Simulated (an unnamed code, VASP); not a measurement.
**Two plane-wave programs on TaN**

File INCAR:

```
PREC = Accurate ; ENCUT = 700
EDIFF = 1E-6 ; ISMEAR = -1
SIGMA = 0.15 ; LREAL = False
LASPH = True ; NELM = 120
ALGO = Normal ; ISIF = 2
LWAVE = False ; LCHARG = False
GGA = PS ; NBANDS = 36
GGA_COMPAT = False
```

The input KPOINTS:

```
Automatic mesh
0
Gamma
  5 5 7
```

The input POSCAR:

```
TaN
1.0
    5.1910000000      0.0000000000      0.0000000000
   -2.5955000000      4.4955380000      0.0000000000
    0.0000000000      0.0000000000      2.9080000000
Ta N
3 3
Direct
    0.0000000000      0.0000000000      0.0000000000
    0.3333333333      0.6666666667      0.5000000000
    0.6666666667      0.3333333333      0.5000000000
    0.5000000000      0.0000000000      0.0000000000
    0.5000000000      0.5000000000      0.0000000000
    0.0000000000      0.5000000000      0.0000000000
```

Input for the unnamed code:

```yaml
crystal:
  lattice:
    - [5.191, 0.0, 0.0]
    - [-2.5955, 4.495538, 0.0]
    - [0.0, 0.0, 2.908]
  atoms:
    - { symbol: Ta, position: [0.0, 0.0, 0.0] }
    - { symbol: Ta, position: [0.3333333333333333, 0.6666666666666666, 0.5] }
    - { symbol: Ta, position: [0.6666666666666666, 0.3333333333333333, 0.5] }
    - { symbol: "N", position: [0.5, 0.0, 0.0] }
    - { symbol: "N", position: [0.5, 0.5, 0.0] }
    - { symbol: "N", position: [0.0, 0.5, 0.0] }
basis:
  ecutwfc: 510.0
kpoints:
  mp_grid:
    grid: [5, 5, 7]
hamiltonian:
  xc: pbesol
  pseudopotentials:
    kind: paw
scf:
  max_iter: 80
  occupations:
    method: fermi_dirac
    width: 0.15
output:
  stress: true
```

Alike in both runs: task single point; functional PBEsol; k mesh 5 × 5 × 7; occupations fermi-dirac, width 0.15 eV; no spin polarisation.

|  | VASP | unnamed code |
| --- | --- | --- |
| version | VASP 6.6.1 | unnamed code |
| potentials or method | VASP PAW PBE potentials, release 64 (Ta_sv_GW, N), cutoff 700 eV | plane waves, PAW |
| valence electrons in the cell | 54 | 54 |

The unnamed code gave:

```
pressure (GPa)                                                : 1.0
traceless stress, the component that is largest in VASP (GPa) : -1.72
```

Q: Estimate VASP's values.

A: Pressure (GPa): 1.1; traceless stress, the component that is largest in VASP (GPa): -1.60.

VASP's potentials were made for PBE, not for PBEsol.

Spin-orbit coupling is off throughout.
